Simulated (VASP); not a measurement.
# NaI (Fm-3m) in VASP: further runs

Runs on NaI. Level: PBEsol. Tasks: elastic constants.

Everything below comes from runs of VASP 6.6.1. Logs are shortened: lines on timing, memory, paths and dates and some standing lists are left out, and cuts for length are marked.

## 1. The cell of the first run

Symmetry: Fm-3m, No. 225, cubic system. Conventional cell: a = 6.017 Å, b = 6.017 Å, c = 6.017 Å, α = 90.00°, β = 90.00°, γ = 90.00°. Within 4.0 Å of Na (site symmetry m-3m) lie 6 I at 3.01 Å. Within 4.0 Å of I (site symmetry m-3m) lie 6 Na at 3.01 Å.

## 2. Elastic constants, PBEsol

INCAR

```
SYSTEM = NaI
  PREC = Accurate
  ENCUT = 600
  EDIFF = 1E-8
  ISMEAR = 0
  SIGMA = 0.01
  LREAL = .False.
  LASPH = .True.
  NELM = 60
  ALGO = Normal
  ISIF = 3
  LWAVE = .False.
  LCHARG = .True.
  GGA = PS
  IBRION = 6
  NFREE = 2
  POTIM = 0.015
  NSW = 1
```

KPOINTS

```
regular mesh
0
Gamma
  6 6 6
  0 0 0
```

POSCAR

```
NaI
1.0
    0.0000000000      3.0086063350      3.0086063350
    3.0086063350      0.0000000000      3.0086063350
    3.0086063350      3.0086063350      0.0000000000
Na I
1 1
Direct
    0.0000000000      0.0000000000      0.0000000000
    0.5000000000      0.5000000000      0.5000000000
```

Potentials or basis: VASP PAW PBE potentials, release 64 (Na_pv, I).

The run is started by

```sh
> cat potpaw_PBE.64/Na_pv/POTCAR potpaw_PBE.64/I/POTCAR > POTCAR
> mpirun -np 1 vasp_std > vasp.out
```

OUTCAR:

```text
SYSTEM = NaI
   PREC = Accurate
   ENCUT = 600
   EDIFF = 1E-8
   ISMEAR = 0
   LREAL = .False.
   LASPH = .True.
   NELM = 60
   ISIF = 3
   GGA = PS
   IBRION = 6
   NFREE = 2
   POTIM = 0.015
   NSW = 1

 ion  position               nearest neighbor table
   1  0.000  0.000  0.000-   2 3.01   2 3.01   2 3.01   2 3.01   2 3.01   2 3.01
   2  0.500  0.500  0.500-   1 3.01   1 3.01   1 3.01   1 3.01   1 3.01   1 3.01

  LATTYP: Found a face centered cubic cell.
 ALAT       =     6.0172126700

  Lattice vectors:

 A1 = (   0.0000000000,   3.0086063350,   3.0086063350)
 A2 = (   3.0086063350,   0.0000000000,   3.0086063350)
 A3 = (   3.0086063350,   3.0086063350,   0.0000000000)

Analysis of symmetry for initial positions (statically):
=====================================================================
 Subroutine PRICEL returns:
 Original cell was already a primitive cell.

 Routine SETGRP: Setting up the symmetry group for a
 face centered cubic supercell.

 Subroutine GETGRP returns: Found 48 space group operations
 (whereof 48 operations were pure point group operations)
 out of a pool of 48 trial point group operations.

The static configuration has the point symmetry O_h .

Analysis of symmetry for dynamics (positions and initial velocities):
=====================================================================
 Subroutine PRICEL returns:
 Original cell was already a primitive cell.

 Routine SETGRP: Setting up the symmetry group for a
 face centered cubic supercell.

 Subroutine GETGRP returns: Found 48 space group operations
 (whereof 48 operations were pure point group operations)
 out of a pool of 48 trial point group operations.

The dynamic configuration has the point symmetry O_h .

 Subroutine INISYM returns: Found 48 space group operations
 (whereof 48 operations are pure point group operations),
 and found     1 'primitive' translations

----------------------------------------------------------------------------------------

                                     Primitive cell

  volume of cell :      54.4661

  direct lattice vectors                    reciprocal lattice vectors
     0.000000000  3.008606335  3.008606335    -0.166189905  0.166189905  0.166189905
     3.008606335  0.000000000  3.008606335     0.166189905 -0.166189905  0.166189905
     3.008606335  3.008606335  0.000000000     0.166189905  0.166189905 -0.166189905

  length of vectors
     4.254811883  4.254811883  4.254811883     0.287849359  0.287849359  0.287849359

  position of ions in fractional coordinates (direct lattice)
     0.000000000  0.000000000  0.000000000
     0.500000000  0.500000000  0.500000000

  ion indices of the primitive-cell ions
   primitive index   ion index
                 1           1
                 2           2

----------------------------------------------------------------------------------------

 KPOINTS: regular mesh

Automatic generation of k-mesh.
 Grid dimensions read from file:
 generate k-points for:    6    6    6

 Generating k-lattice:
[... 101 lines left out ...]
  free energy    TOTEN  =        -5.52020518 eV

  energy without entropy =       -5.52020518  energy(sigma->0) =       -5.52020518

------------------------ aborting loop because EDIFF is reached ----------------------------------------

  FORCE on cell =-STRESS in cart. coord.  units (eV):
  Direction    XX          YY          ZZ          XY          YZ          ZX
  --------------------------------------------------------------------------------------
  -------------------------------------------------------------------------------------
  Total        1.7172872      1.7172872      1.7172872      0.0000000      0.0000000     -0.0000000
  in kB       50.5158229     50.5158229     50.5158229      0.0000000      0.0000000     -0.0000000
  external PRESSURE =      50.5158229 kB  Pullay stress =       0.0000000 kB
[... 89 lines left out ...]
  FREE ENERGIE OF THE ION-ELECTRON SYSTEM (eV)
  ---------------------------------------------------
  free  energy   TOTEN  =        -5.4909707266 eV

  energy  without entropy=       -5.4909707266  energy(sigma->0) =       -5.49097073

[... ionic steps 4 to 14 ...]

--------------------------------------- Ionic step       15  -------------------------------------------

 number of electron      14.0000003 magnetization

------------------------ aborting loop because EDIFF is reached ----------------------------------------
[... 67 lines left out ...]
--------------------------------------- Ionic step       17  -------------------------------------------

 number of electron      14.0000007 magnetization

 Free energy of the ion-electron system (eV)
  ---------------------------------------------------
  ext. energy  EPLUGINS =         0.00000000
  ---------------------------------------------------
  free energy    TOTEN  =        -5.51994098 eV

  energy without entropy =       -5.51994098  energy(sigma->0) =       -5.51994098

 E-fermi :   2.5280     XC(G=0):  -8.7690

 val. band max:        2.4739822088   @ k =   0.0000   0.0000   0.0000
 cond. band min:       6.6650368562   @ k =   0.0000   0.0000   0.0000
 fundamental gap:      4.1910546475
 Fermi energy:         2.5279972555

 k-point     1 :       0.0000    0.0000    0.0000
  band No.  band energies     occupation
      1     -19.6605      2.00000
      2     -19.6605      2.00000
      3     -19.6605      2.00000
      4      -9.2935      2.00000
      5       2.4739      2.00000
      6       2.4740      2.00000
      7       2.4740      2.00000
      8       6.6650      0.00000
      9      10.2447      0.00000
     10      10.2447      0.00000
     11      10.2447      0.00000
[... 309 lines left out ...]
 k-point    24 :       0.0000   -0.3333    0.3333
  band No.  band energies     occupation
      1     -19.6712      2.00000
      2     -19.6692      2.00000
      3     -19.6629      2.00000
      4      -8.5776      2.00000
      5       0.1703      2.00000
      6       0.3124      2.00000
      7       1.6948      2.00000
      8       7.9628      0.00000
      9      10.1880      0.00000
     10      11.1265      0.00000
     11      11.6755      0.00000

 [... further k-points ...]

------------------------ aborting loop because EDIFF is reached ----------------------------------------

  FORCE on cell =-STRESS in cart. coord.  units (eV):
  Direction    XX          YY          ZZ          XY          YZ          ZX
  --------------------------------------------------------------------------------------
  -------------------------------------------------------------------------------------
  Total        1.7205060      1.7169577      1.7169577     -0.0000000      0.0000000      0.0000000
  in kB       50.6105073     50.5061295     50.5061295     -0.0000000      0.0000000      0.0000000
  external PRESSURE =      50.5409221 kB  Pullay stress =       0.0000000 kB
[... 17 lines left out ...]
  FREE ENERGIE OF THE ION-ELECTRON SYSTEM (eV)
  ---------------------------------------------------
  free  energy   TOTEN  =        -5.5199409824 eV

  energy  without entropy=       -5.5199409824  energy(sigma->0) =       -5.51994098

 INTERNAL STRAIN TENSORS FROM STRAINED CELLS
 ============================================

 INTERNAL STRAIN TENSOR FOR ION    1 for displacements in x,y,z  (eV/Angst):
          X           Y           Z          XY          YZ          ZX
  --------------------------------------------------------------------------------
  x     0.00000     0.00000    -0.00000    -0.00000     0.00000    -0.00000
  y    -0.00000    -0.00000     0.00000    -0.00000     0.00000    -0.00000
  z     0.00000    -0.00000     0.00000     0.00000    -0.00000     0.00000

 INTERNAL STRAIN TENSORS FROM DISPLACED ATOMS
 ============================================

 INTERNAL STRAIN TENSOR FOR ION    1 for displacements in x,y,z  (eV/Angst):
          X           Y           Z          XY          YZ          ZX
  --------------------------------------------------------------------------------
  x     0.00000     0.00000     0.00000     0.00000     0.00000     0.00000
  y     0.00000     0.00000     0.00000     0.00000     0.00000     0.00000
  z     0.00000     0.00000     0.00000     0.00000     0.00000     0.00000

 INTERNAL STRAIN TENSOR FOR ION    2 for displacements in x,y,z  (eV/Angst):
          X           Y           Z          XY          YZ          ZX
  --------------------------------------------------------------------------------
  x     0.00000     0.00000     0.00000     0.00000     0.00000     0.00000
  y     0.00000     0.00000     0.00000     0.00000     0.00000     0.00000
  z     0.00000     0.00000     0.00000     0.00000     0.00000     0.00000

 Eigenvectors and eigenvalues of the dynamical matrix
 ----------------------------------------------------

   1 f  =    5.445009 THz    34.212002 2PiTHz  181.625960 cm-1    22.518739 meV
             X         Y         Z           dx          dy          dz
      0.000000  0.000000  0.000000     0.000000    0.000000   -0.920575
      3.008606  3.008606  3.008606    -0.000000    0.000000    0.390565
[... 21 lines left out ...]
   6 f/i=    0.006308 THz     0.039632 2PiTHz    0.210402 cm-1     0.026086 meV
             X         Y         Z           dx          dy          dz
      0.000000  0.000000  0.000000    -0.325953    0.214195    0.020402
      3.008606  3.008606  3.008606    -0.768283    0.504865    0.048088

--------------------------------------------------------------------------------------------------------

 ELASTIC MODULI CONTR FROM IONIC RELAXATION (kBar)
 Direction    XX          YY          ZZ          XY          YZ          ZX
 --------------------------------------------------------------------------------
 XX           0.0000      0.0000      0.0000      0.0000      0.0000      0.0000
 YY           0.0000      0.0000      0.0000      0.0000      0.0000      0.0000
 ZZ           0.0000      0.0000      0.0000      0.0000      0.0000      0.0000
 XY           0.0000      0.0000      0.0000      0.0000      0.0000      0.0000
 YZ           0.0000      0.0000      0.0000      0.0000      0.0000      0.0000
 ZX           0.0000      0.0000      0.0000      0.0000      0.0000      0.0000
 --------------------------------------------------------------------------------

 TOTAL ELASTIC MODULI (kBar)
 Direction    XX          YY          ZZ          XY          YZ          ZX
 --------------------------------------------------------------------------------
 XX         812.3813    101.5207    101.5207      0.0000     -0.0000      0.0000
 YY         101.5207    812.3813    101.5207      0.0000      0.0000      0.0000
 ZZ         101.5207    101.5207    812.3813      0.0000     -0.0000      0.0000
 XY           0.0000      0.0000      0.0000     78.6219     -0.0000      0.0000
 YZ          -0.0000      0.0000     -0.0000     -0.0000     78.6219      0.0000
 ZX           0.0000      0.0000      0.0000      0.0000      0.0000     78.6219
 --------------------------------------------------------------------------------
```

It took 3.8 min on 1 thread of Intel Xeon 6975P-C (Granite Rapids), shared host; peak memory 0.27 GiB.

Results:

```
Elastic constants C11, C12, C44                         : 86, 15, 8 GPa
Voigt bulk modulus                                      : 39 GPa
Highest phonon frequency at Γ, LO-TO splitting left out : 182 cm⁻¹
```

Phonon frequencies in cm⁻¹ (negative: imaginary):
```
              q point        frequencies
(0.000, 0.000, 0.000)  0 0 0 182 182 182
```

Elastic tensor in Voigt notation (GPa, in the Cartesian axes of the cell as first typed):
```
86 15 15  0  0  0
15 86 15  0  0  0
15 15 86  0  0  0
 0  0  0  8  0  0
 0  0  0  0  8  0
 0  0  0  0  0  8
```

Clamped-ion elastic tensor (GPa):
```
86 15 15  0  0  0
15 86 15  0  0  0
15 15 86  0  0  0
 0  0  0  8  0  0
 0  0  0  0  8  0
 0  0  0  0  0  8
```

Pressure term: the cell is under a pressure of 5.1 GPa, the mean of the first three numbers on the first "in kB" line of OUTCAR. VASP's IBRION = 6 tables leave the pressure out of the nine constants of the upper-left block (C11, C12, …, C33). This is a convention, and it matters only for a stressed cell: the moduli and the test of stability need the slopes of stress against strain, which include it. So 5.1 GPa was added to those nine, and the others, such as C44, are unchanged. That makes C11 86 GPa in place of 81, and the Voigt bulk modulus 39 GPa in place of 34. The table in the OUTCAR excerpt is as VASP printed it.

Caveat: the cell is under stress, which shifts elastic constants; the PAW data sets were made with another functional, which shifts forces and pressure a little; spin-orbit coupling is left out, which moves the levels of the heavy elements.

## 3. Elastic constants, PBEsol

This run uses another cell than the first one, of 32.78 Å³/atom.

INCAR

```
SYSTEM = NaI
PREC     = Accurate       ! precision mode
ENCUT    = 600            ! plane-wave cutoff, eV
EDIFF    = 1E-8           ! SCF threshold, eV
ISMEAR   = 0              ! smearing method
SIGMA    = 0.01           ! smearing width, eV
LREAL    = .False.        ! projectors in reciprocal space
LASPH    = .True.         ! aspherical terms in the spheres
NELM     = 80             ! most SCF steps
ALGO     = Normal         ! electronic algorithm
ISIF     = 3              ! what is computed and relaxed
LWAVE    = .False.        ! write WAVECAR
LCHARG   = .True.         ! write CHGCAR
GGA      = PS             ! functional
IBRION   = 6              ! ionic algorithm
NFREE    = 2            
POTIM    = 0.015          ! step
NSW      = 1              ! ionic steps
```

KPOINTS is that of step 2.

POSCAR

```
NaI
1.0
    0.0000000000      3.2002576574      3.2002576574
    3.2002576574      0.0000000000      3.2002576574
    3.2002576574      3.2002576574      0.0000000000
Na I
1 1
Direct
    0.0000000000      0.0000000000      0.0000000000
    0.5000000000      0.5000000000      0.5000000000
```

Potentials or basis: VASP PAW PBE potentials, release 64 (Na_pv, I).

The run is started by

```sh
> cat potpaw_PBE.64/Na_pv/POTCAR potpaw_PBE.64/I/POTCAR > POTCAR
> mpirun -np 1 vasp_std > vasp.out
```

It took 3.8 min on 1 thread of Intel Xeon 6975P-C (Granite Rapids), shared host; peak memory 0.29 GiB.

Results (log left out):

- Elastic constants C11, C12, C44: 37, 8, 7 GPa
- Voigt bulk modulus: 17 GPa
- Highest phonon frequency at Γ, LO-TO splitting left out: 120 cm⁻¹

Phonon frequencies in cm⁻¹ (negative: imaginary):
```
              q point        frequencies
(0.000, 0.000, 0.000)  0 0 0 120 120 120
```

Elastic tensor in Voigt notation (GPa, in the Cartesian axes of the cell as first typed):
```
37  8  8  0  0  0
 8 37  8  0  0  0
 8  8 37  0  0  0
 0  0  0  7  0  0
 0  0  0  0  7  0
 0  0  0  0  0  7
```

Clamped-ion elastic tensor (GPa):
```
37  8  8  0  0  0
 8 37  8  0  0  0
 8  8 37  0  0  0
 0  0  0  7  0  0
 0  0  0  0  7  0
 0  0  0  0  0  7
```

Caveat: the PAW data sets were made with another functional, which shifts forces and pressure a little; spin-orbit coupling is left out, which moves the levels of the heavy elements.

## 4. Elastic constants, PBEsol

This run uses another cell than the first one, of 32.78 Å³/atom.

INCAR

```
PREC     = Accurate       # precision mode
ENCUT    = 600            # plane-wave cutoff, eV
EDIFF    = 1E-8           # SCF threshold, eV
ISMEAR   = 0              # smearing method
SIGMA    = 0.01           # smearing width, eV
LREAL    = F              # projectors in reciprocal space
LASPH    = T              # aspherical terms in the spheres
NELM     = 60             # most SCF steps
ALGO     = Normal         # electronic algorithm
ISIF     = 3              # what is computed and relaxed
LWAVE    = F              # write WAVECAR
LCHARG   = F              # write CHGCAR
GGA      = PS             # functional
IBRION   = 6              # ionic algorithm
NFREE    = 2            
POTIM    = 0.015          # step
NSW      = 1              # ionic steps
```

KPOINTS

```
Automatic mesh
0
Gamma
  6 6 6
```

POSCAR is that of step 3.

The run is started by

```sh
> cat potpaw_PBE.64/Na_pv/POTCAR potpaw_PBE.64/I/POTCAR > POTCAR
> mpirun -np 1 vasp_std > vasp.out
```

Run time: 3.3 min. Hardware: 1 thread of Intel Xeon 6975P-C (Granite Rapids), shared host; peak memory 0.29 GiB.

It converged, with:

| Property | Result |
| --- | --- |
| Elastic constants C11, C12, C44 | 37, 8, 7 GPa |
| Voigt bulk modulus | 17 GPa |
| Highest phonon frequency at Γ, LO-TO splitting left out | 120 cm⁻¹ |

Phonon frequencies in cm⁻¹ (negative: imaginary):
| q point | frequencies |
| --- | --- |
| (0.000, 0.000, 0.000) | 0 0 0 120 120 120 |

Elastic tensor in Voigt notation (GPa, in the Cartesian axes of the cell as first typed):
```
37  8  8  0  0  0
 8 37  8  0  0  0
 8  8 37  0  0  0
 0  0  0  7  0  0
 0  0  0  0  7  0
 0  0  0  0  0  7
```

Clamped-ion elastic tensor (GPa):
```
37  8  8  0  0  0
 8 37  8  0  0  0
 8  8 37  0  0  0
 0  0  0  7  0  0
 0  0  0  0  7  0
 0  0  0  0  0  7
```

Caveat: the PAW data sets were made with another functional, which shifts forces and pressure a little; spin-orbit coupling is left out, which moves the levels of the heavy elements.
